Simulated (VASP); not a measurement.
# TaBiO (P-6m2) in VASP: further runs

The runs below take TaBiO through single point, with PBE.

All numbers are computed with VASP 6.6.1; they aren't measurements. Logs are shortened: lines on timing, memory, paths and dates and some standing lists are left out, and cuts for length are marked.

## Step 1: The cell of the first run

It takes space group P-6m2 (No. 187, hexagonal). The conventional cell has a = 3.537 Å, b = 3.537 Å, c = 5.036 Å, α = 90.00°, β = 90.00°, γ = 120.00°. Ta (site symmetry -6m2) has 3 O at 2.04 Å within 2.7 Å. Bi (site symmetry -6m2) has 6 O at 3.24 Å and 6 Ta at 3.24 Å and 6 Bi at 3.54 Å within 4.3 Å. O (site symmetry -6m2) has 3 Ta at 2.04 Å within 2.7 Å.

The cell was built from a structure type or drawn by symmetry, and may not be a known phase.

## Step 2: Single point, PBE

Contents of INCAR:

```
SYSTEM = TaBiO
PREC = Accurate ; ENCUT = 600
EDIFF = 1E-6 ; ISMEAR = 0
SIGMA = 0.15 ; LREAL = .False.
LASPH = .True. ; NELM = 120
ALGO = Normal ; ISIF = 2
LWAVE = .False. ; LCHARG = .True.
GGA = PE ; LELF = .True.
LVHAR = .True. ; NBANDS = 23
GGA_COMPAT = .False.
```

Contents of KPOINTS:

```
regular mesh
0
Gamma
  4 4 3
  0 0 0
```

Contents of POSCAR:

```
TaBiO
1.0
    3.5371766799      0.0000000000      0.0000000000
   -1.7685883400      3.0632848625      0.0000000000
    0.0000000000      0.0000000000      5.0364485086
Ta Bi O
1 1 1
Direct
    0.3333333333      0.6666666667      0.0000000000
    0.0000000000      0.0000000000      0.5000000000
    0.6666666667      0.3333333333      0.0000000000
```

Potentials or basis: VASP PAW PBE potentials, release 64 (Ta_pv, Bi_d, O).

The run is started by

```bash
> cat potpaw_PBE.64/Ta_pv/POTCAR potpaw_PBE.64/Bi_d/POTCAR potpaw_PBE.64/O/POTCAR > POTCAR
> mpirun -np 1 vasp_std > vasp.out
```

OUTCAR:

```text
SYSTEM = TaBiO
   PREC = Accurate
   ENCUT = 600
   EDIFF = 1E-6
   ISMEAR = 0
   LREAL = .False.
   LASPH = .True.
   NELM = 120
   ISIF = 2
   GGA = PE

 ion  position               nearest neighbor table
   1  0.333  0.667  0.000-   3 2.04   3 2.04   3 2.04   2 3.24   2 3.24   2 3.24   2 3.24   2 3.24
                             2 3.24
   2  0.000  0.000  0.500-   1 3.24   1 3.24   1 3.24   1 3.24   1 3.24   1 3.24
   3  0.667  0.333  0.000-   1 2.04   1 2.04   1 2.04

  LATTYP: Found a hexagonal cell.
 ALAT       =     3.5371766799
 C/A-ratio  =     1.4238611651

  Lattice vectors:

 A1 = (   3.5371766799,   0.0000000000,   0.0000000000)
 A2 = (  -1.7685883400,   3.0632848625,   0.0000000000)
 A3 = (   0.0000000000,   0.0000000000,   5.0364485086)

Analysis of symmetry for initial positions (statically):
=====================================================================
 Subroutine PRICEL returns:
 Original cell was already a primitive cell.

 Routine SETGRP: Setting up the symmetry group for a
 hexagonal supercell.

 Subroutine GETGRP returns: Found 12 space group operations
 (whereof 12 operations were pure point group operations)
 out of a pool of 24 trial point group operations.

The static configuration has the point symmetry D_3h.

Analysis of symmetry for dynamics (positions and initial velocities):
=====================================================================
 Subroutine PRICEL returns:
 Original cell was already a primitive cell.

 Routine SETGRP: Setting up the symmetry group for a
 hexagonal supercell.

 Subroutine GETGRP returns: Found 12 space group operations
 (whereof 12 operations were pure point group operations)
 out of a pool of 24 trial point group operations.

The dynamic configuration has the point symmetry D_3h.

 Subroutine INISYM returns: Found 12 space group operations
 (whereof 12 operations are pure point group operations),
 and found     1 'primitive' translations

----------------------------------------------------------------------------------------

                                     Primitive cell

  volume of cell :      54.5718

  direct lattice vectors                    reciprocal lattice vectors
     3.537176680  0.000000000  0.000000000     0.282711352  0.163223475  0.000000000
    -1.768588340  3.063284863  0.000000000     0.000000000  0.326446950  0.000000000
     0.000000000  0.000000000  5.036448509     0.000000000  0.000000000  0.198552611

  length of vectors
     3.537176680  3.537176680  5.036448509     0.326446950  0.326446950  0.198552611

  position of ions in fractional coordinates (direct lattice)
     0.333333333  0.666666667  0.000000000
     0.000000000  0.000000000  0.500000000
     0.666666667  0.333333333  0.000000000

  ion indices of the primitive-cell ions
   primitive index   ion index
                 1           1
                 2           2
                 3           3

----------------------------------------------------------------------------------------

 KPOINTS: regular mesh

Automatic generation of k-mesh.
 Grid dimensions read from file:
 generate k-points for:    4    4    3

 Generating k-lattice:

  Cartesian coordinates                     Fractional coordinates (reciprocal lattice)
     0.070677838  0.040805869  0.000000000     0.250000000  0.000000000  0.000000000
     0.000000000  0.081611737  0.000000000     0.000000000  0.250000000  0.000000000
     0.000000000  0.000000000  0.066184204     0.000000000  0.000000000  0.333333333

  Length of vectors
     0.081611737  0.081611737  0.066184204

  Shift w.r.t. Gamma in fractional coordinates (k-lattice)
     0.000000000  0.000000000  0.000000000

 Subroutine IBZKPT returns following result:
 ===========================================

 Found      8 irreducible k-points:

 Following reciprocal coordinates:
            Coordinates               Weight
  0.000000  0.000000  0.000000      1.000000
  0.250000  0.000000  0.000000      6.000000
  0.500000  0.000000  0.000000      3.000000
  0.250000  0.250000  0.000000      6.000000
  0.000000  0.000000  0.333333      2.000000
  0.250000  0.000000  0.333333     12.000000
  0.500000  0.000000  0.333333      6.000000
  0.250000  0.250000  0.333333     12.000000
   k-points           NKPTS =      8   k-points in BZ     NKDIM =      8   number of bands    NBANDS=     23
   number of dos      NEDOS =    301   number of ions     NIONS =      3
   total plane-waves  NPLWV =  31360
   dimension x,y,z NGX =    28 NGY =   28 NGZ =   40
   dimension x,y,z NGXF=    56 NGYF=   56 NGZF=   80
   ions per type =               1   1   1
   NGX,Y,Z   is equivalent  to a cutoff of  13.16, 13.16, 13.20 a.u.
   NGXF,Y,Z  is equivalent  to a cutoff of  26.32, 26.32, 26.41 a.u.
 SYSTEM =  TaBiO
   PREC   = accura    normal or accurate (medium, high low for compatibility)
   ISTART =      0    job   : 0-new  1-cont  2-samecut
   ICHARG =      2    charge: 1-file 2-atom 10-const
   ISPIN  =      1    spin polarized calculation?
   LNONCOLLINEAR =      F non collinear calculations
   LSORBIT =      F    spin-orbit coupling
   LASPH  =      T    aspherical Exc in radial PAW
   ENCUT  =  600.0 eV  44.10 Ry    6.64 a.u.   7.06  7.06 10.06*2*pi/ulx,y,z
   NELM   =    120;   NELMIN=  2; NELMDL= -5     # of ELM steps
   EDIFF  = 0.1E-05   stopping-criterion for ELM
   LREAL  =      F    real-space projection
   EDIFFG = 0.1E-04   stopping-criterion for IOM
   NSW    =      0    number of steps for IOM
   IBRION =     -1    ionic relax: 0-MD 1-quasi-New 2-CG
   NFREE  =      0    steps in history (QN), initial steepest desc. (CG)
   ISIF   =      2    stress and relaxation
   ISYM   =      2    0-nonsym 1-usesym 2-fastsym
   POTIM  = 0.5000    time-step for ionic-motion
   TEBEG  =    0.0;   TEEND  =   0.0 temperature during run
   PSTRESS=    0.0 pullay stress
   NELECT =      32.0000    total number of electrons
   NUPDOWN=      -1.0000    fix difference up-down
   EMIN   =  10.00;   EMAX   =-10.00  energy-range for DOS
   EFERMI =   0.00;   METHOD = LEGACY
   ISMEAR =     0;   SIGMA  =   0.15  broadening in eV -4-tet -1-fermi 0-gaus
   EFERMI_NEDOS =   21; number of points for ismear=-14 and -15
   IALGO  =     38    algorithm
   IMIX   =      4    mixing-type and parameters
     AMIX     =   0.40;   BMIX     =  1.00
     AMIX_MAG =   1.60;   BMIX_MAG =  1.00
  volume/ion in A,a.u.               =      18.19       122.76
  Fermi-wavevector in a.u.,A,eV,Ry     =   1.370257  2.589410 25.546351  1.877604
  Thomas-Fermi vector in A             =   2.496059
   LORBIT       =      0    0 simple, 1 ext, 2 COOP (PROOUT), +10 PAW based schemes
   GGA     = PE    functional components
   LHFCALC =     F    Hartree Fock is set to
   AEXX    =    0.0000 exact exchange contribution
   IVDW    =     0    specifies the selected vdW correction
   LEPSILON=     F    determine dielectric tensor
   LRPA    =     F    only Hartree local field effects (RPA)
 non-spin polarized calculation
 Gauss-broadening in eV      SIGMA  =   0.15
  energy-cutoff  :      600.00
  volume of cell :       54.57
 maximum number of plane-waves:      1851
   NGX = 15   NGY = 15   NGZ = 21

 number of electron      32.0000000 magnetization

 Free energy of the ion-electron system (eV)
  ---------------------------------------------------
  ext. energy  EPLUGINS =         0.00000000
  ---------------------------------------------------
  free energy    TOTEN  =       -23.09038152 eV

  energy without entropy =      -23.05520838  energy(sigma->0) =      -23.07279495

 E-fermi :   7.8116     XC(G=0): -11.4269

 val. band max:        7.7936120690   @ k =   0.5000   0.0000   0.0000
 cond. band min:       7.8789682394   @ k =   0.2500   0.2500   0.3333
 fundamental gap:      0.0853561703
 Fermi energy:         7.8116467129

 k-point     1 :       0.0000    0.0000    0.0000
  band No.  band energies     occupation
      1     -28.1554      2.00000
      2     -28.1554      2.00000
      3     -28.0579      2.00000
      4     -14.8185      2.00000
      5     -14.8024      2.00000
      6     -14.8024      2.00000
[... 15 lines left out ...]
     22      13.7513      0.00000
     23      17.0776      0.00000

 k-point     2 :       0.2500    0.0000    0.0000
  band No.  band energies     occupation
      1     -28.2888      2.00000
      2     -28.1814      2.00000
      3     -28.0476      2.00000
      4     -14.8256      2.00000
      5     -14.7613      2.00000
      6     -14.7601      2.00000
[... 15 lines left out ...]
     22      12.2031      0.00000
     23      15.7141      0.00000

 k-point     3 :       0.5000    0.0000    0.0000
  band No.  band energies     occupation
      1     -28.4175      2.00000
      2     -28.2072      2.00000
      3     -28.0373      2.00000
      4     -14.8473      2.00000
      5     -14.7919      2.00000
      6     -14.7477      2.00000
[... 15 lines left out ...]
     22      14.2714      0.00000
     23      14.9256      0.00000

 k-point     4 :       0.2500    0.2500    0.0000
  band No.  band energies     occupation
      1     -28.3798      2.00000
      2     -28.2464      2.00000
      3     -28.0373      2.00000
      4     -14.7836      2.00000
      5     -14.7813      2.00000
      6     -14.7585      2.00000
[... 15 lines left out ...]
     22      14.3766      0.00000
     23      14.4851      0.00000

 k-point     5 :       0.0000    0.0000    0.3333
  band No.  band energies     occupation
      1     -28.1554      2.00000
      2     -28.1554      2.00000
      3     -28.0597      2.00000
      4     -14.8069      2.00000
      5     -14.8030      2.00000
      6     -14.8030      2.00000
[... 15 lines left out ...]
     22      13.1526      0.00000
     23      16.0995      0.00000

 k-point     6 :       0.2500    0.0000    0.3333
  band No.  band energies     occupation
      1     -28.2885      2.00000
      2     -28.1815      2.00000
      3     -28.0487      2.00000
      4     -14.8241      2.00000
      5     -14.7700      2.00000
      6     -14.7546      2.00000
[... 15 lines left out ...]
     22      13.1897      0.00000
     23      15.3676      0.00000

 k-point     7 :       0.5000    0.0000    0.3333
  band No.  band energies     occupation
      1     -28.4171      2.00000
      2     -28.2073      2.00000
      3     -28.0377      2.00000
      4     -14.8449      2.00000
      5     -14.8033      2.00000
      6     -14.7455      2.00000
[... 15 lines left out ...]
     22      13.2617      0.00000
     23      14.5124      0.00000

 k-point     8 :       0.2500    0.2500    0.3333
  band No.  band energies     occupation
      1     -28.3798      2.00000
      2     -28.2462      2.00000
      3     -28.0377      2.00000
      4     -14.7890      2.00000
      5     -14.7817      2.00000
      6     -14.7590      2.00000
[... 15 lines left out ...]
     22      14.4171      0.00000
     23      15.6031      0.00000

------------------------ aborting loop because EDIFF is reached ----------------------------------------

  FORCE on cell =-STRESS in cart. coord.  units (eV):
  Direction    XX          YY          ZZ          XY          YZ          ZX
  --------------------------------------------------------------------------------------
  -------------------------------------------------------------------------------------
  Total        0.0390204      0.0390204     -0.0254079     -0.0000000      0.0000000      0.0000000
  in kB        1.1456017      1.1456017     -0.7459506     -0.0000000      0.0000000      0.0000000
  external PRESSURE =       0.5150843 kB  Pullay stress =       0.0000000 kB

 VOLUME and BASIS-vectors are now :
 -----------------------------------------------------------------------------
  energy-cutoff  :      600.00
  volume of cell :       54.57
      direct lattice vectors                 reciprocal lattice vectors
     3.537176680  0.000000000  0.000000000     0.282711352  0.163223475  0.000000000
    -1.768588340  3.063284863  0.000000000     0.000000000  0.326446950  0.000000000
     0.000000000  0.000000000  5.036448509     0.000000000  0.000000000  0.198552611

 POSITION                                       TOTAL-FORCE (eV/Angst)
 -----------------------------------------------------------------------------------
     -0.00000      2.04219      0.00000         0.000000      0.000000      0.000000
      0.00000      0.00000      2.51822        -0.000000      0.000000      0.000000
      1.76859      1.02109      0.00000         0.000000      0.000000      0.000000
 -----------------------------------------------------------------------------------
    total drift:                               -0.000001      0.000001     -0.000000

  FREE ENERGIE OF THE ION-ELECTRON SYSTEM (eV)
  ---------------------------------------------------
  free  energy   TOTEN  =       -23.0903815183 eV

  energy  without entropy=      -23.0552083822  energy(sigma->0) =      -23.07279495
```

It took 7 s on 1 thread of Intel Xeon 6975P-C (Granite Rapids), shared host; peak memory 0.18 GiB.

Results:

```yaml
Free_energy: -23.0904 eV
Pressure: 0.1 GPa
Band_gap_on_the_k_mesh: zero (bands 16 and 17 overlap by 0.97 eV)
```

Caveat: the k points lie up to 0.51 Å⁻¹ apart, too coarse for converged energies and pressures of a metal; spin-orbit coupling is left out, which moves the levels of the heavy elements.

## Step 3: Single point, PBE

This run uses another cell than the first one, of 17.75 Å³/atom.

Contents of INCAR:

```
ALGO = Normal
EDIFF = 1E-6
ENCUT = 600
GGA = PE
GGA_COMPAT = F
ISIF = 2
ISMEAR = 0
LASPH = T
LCHARG = F
LREAL = F
LWAVE = F
NBANDS = 23
NELM = 120
PREC = Accurate
SIGMA = 0.15
```

Contents of KPOINTS:

```
k-points
0
Gamma
  4 4 4
```

Contents of POSCAR:

```
TaBiO
1.0
    4.4606261659      0.0000000000      0.0000000000
   -2.2303130830      3.8630155765      0.0000000000
    0.0000000000      0.0000000000      3.0908734299
Ta Bi O
1 1 1
Direct
    0.3333333333      0.6666666667      0.0000000000
    0.6666666667      0.3333333333      0.5000000000
    0.0000000000      0.0000000000      0.5000000000
```

Potentials or basis: VASP PAW PBE potentials, release 64 (Ta_pv, Bi_d, O).

The run is started by

```bash
> cat potpaw_PBE.64/Ta_pv/POTCAR potpaw_PBE.64/Bi_d/POTCAR potpaw_PBE.64/O/POTCAR > POTCAR
> mpirun -np 1 vasp_std > vasp.out
```

It took 10 s on 1 thread of Intel Xeon 6975P-C (Granite Rapids), shared host; peak memory 0.19 GiB.

The run converged. Its results:

```
Free energy            : -18.8724 eV
Pressure               : 0.4 GPa
Band gap on the k mesh : zero (bands 16 and 17 overlap by 0.52 eV)
```

Stress tensor (GPa, compression positive):
```
 0.70  0.00  0.00
 0.00  0.70  0.00
 0.00  0.00 -0.30
```

Levels at points of the mesh, in eV from the Fermi level:
```csv
k point,band 13,band 14,band 15,band 16,band 17,band 18,band 19,band 20
"(0.00, 0.00, 0.00)",-2.56,-1.73,-1.20,-1.20,1.72,1.72,2.20,3.17
"(0.50, 0.00, 0.00)",-1.79,-1.62,-1.14,-1.11,0.78,1.23,1.71,3.27
"(0.00, 0.00, 0.50)",-3.42,-2.24,-2.24,-1.98,-0.29,-0.29,4.14,5.23
"(0.50, 0.00, 0.50)",-3.98,-3.05,-0.20,0.00,0.30,0.58,2.01,2.46
```

Caveat: the k points lie up to 0.51 Å⁻¹ apart, too coarse for converged energies and pressures of a metal; spin-orbit coupling is left out, which moves the levels of the heavy elements.
